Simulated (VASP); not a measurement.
Here is a VASP 6.6.1 calculation.

File INCAR:

```
SYSTEM = WC
ALGO = Normal ; EDIFF = 1E-8
ENCUT = 520 ; GGA = PS
GGA_COMPAT = .False. ; ISIF = 2
ISMEAR = -1 ; LASPH = .True.
LCHARG = .False. ; LEFG = .True.
LREAL = .False. ; LWAVE = .False.
NBANDS = 16 ; NELM = 120
PREC = Accurate ; SIGMA = 0.05
```

Contents of KPOINTS:

```
k-points
0
Gamma
  13 13 12
  0 0 0
```

The input POSCAR:

```
WC
1.0
    2.8714964216      0.0000000000      0.0000000000
   -1.4357482108      2.4867888480      0.0000000000
    0.0000000000      0.0000000000      2.8290000000
W C
1 1
Direct
    0.0000000000      0.0000000000      0.0000000000
    0.6666666667      0.3333333333      0.5000000000
```

Potentials or basis: VASP PAW PBE potentials, release 64 (W_sv, C).

Command:

```sh
$ cat potpaw_PBE.64/W_sv/POTCAR potpaw_PBE.64/C/POTCAR > POTCAR
$ mpirun -np 1 vasp_std > vasp.out
```

Question: Predict the pressure.

Answer: 8.7 GPa.

Question: Estimate the band gap on the k mesh.

Answer: Zero (bands 9 and 10 overlap by 1.31 eV).

Electric field gradients, principal values (V/Å²):
| atom | least | middle | greatest (by size) |
| --- | --- | --- | --- |
| 1 W | 67.728 | 67.728 | -135.455 |
| 2 C | -0.269 | -0.270 | 0.539 |

Caveat: the cell differs from its parent crystal (equal xx and yy strain of -1 %); the stress differs along the axes, from 4 to 11 GPa; without QUAD_EFG the Cq values of the log hold for a quadrupole moment of 1 mb, not for the nuclei; the PAW data sets were made with another functional, which shifts forces and pressure a little; spin-orbit coupling is left out, which moves the levels of the heavy elements.

Timing: the VASP run behind this (2 atoms in its input) took 16 s of wall time on one MPI rank of Intel Xeon 8481C. The host was shared with other jobs, which can slow a run.
